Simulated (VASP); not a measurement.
A run of VASP 6.6.1 is set up as follows.

Contents of INCAR:

```
SYSTEM = Li2O
PREC     = Accurate       ! precision mode
ENCUT    = 650            ! plane-wave cutoff, eV
EDIFF    = 1E-8           ! SCF threshold, eV
ISMEAR   = -1             ! smearing method
SIGMA    = 0.03           ! smearing width, eV
LREAL    = .False.        ! projectors in reciprocal space
LASPH    = .True.         ! aspherical terms in the spheres
NELM     = 120            ! most SCF steps
ALGO     = Normal         ! electronic algorithm
ISIF     = 2              ! what is computed and relaxed
LWAVE    = .False.        ! write WAVECAR
LCHARG   = .False.        ! write CHGCAR
GGA      = PE             ! functional
LEFG     = .True.       
NBANDS   = 13             ! bands
GGA_COMPAT= .False.
```

KPOINTS

```
regular mesh
0
Gamma
  12 12 12
  0 0 0
```

POSCAR

```
Li2O
1.0
    0.0000000000      2.3131534668      2.3131534668
    2.3131534668      0.0000000000      2.3131534668
    2.3131534668      2.3131534668      0.0000000000
O Li
1 2
Direct
    0.0000000000      0.0000000000      0.0000000000
    0.2500000000      0.2500000000      0.2500000000
    0.7500000000      0.7500000000      0.7500000000
```

Potentials or basis: VASP PAW PBE potentials, release 64 (O, Li_sv).

Command:

```bash
$ cat potpaw_PBE.64/O/POTCAR potpaw_PBE.64/Li_sv/POTCAR > POTCAR
$ mpirun -np 1 vasp_std > vasp.out
```

(1) What does it give for the pressure?

(2) What does it give for the band gap on the k mesh?

## Answers

(1) -0.5 GPa.

(2) 4.97 eV, indirect (least direct gap 5.24 eV).

Caveat: without QUAD_EFG the Cq values of the log hold for a quadrupole moment of 1 mb, not for the nuclei.

Time and hardware: the VASP run behind this (3 atoms in its input) took 28 s of wall time on one MPI rank of Intel Xeon Platinum 8488C (Sapphire Rapids). The host was shared with other jobs, which can slow a run.
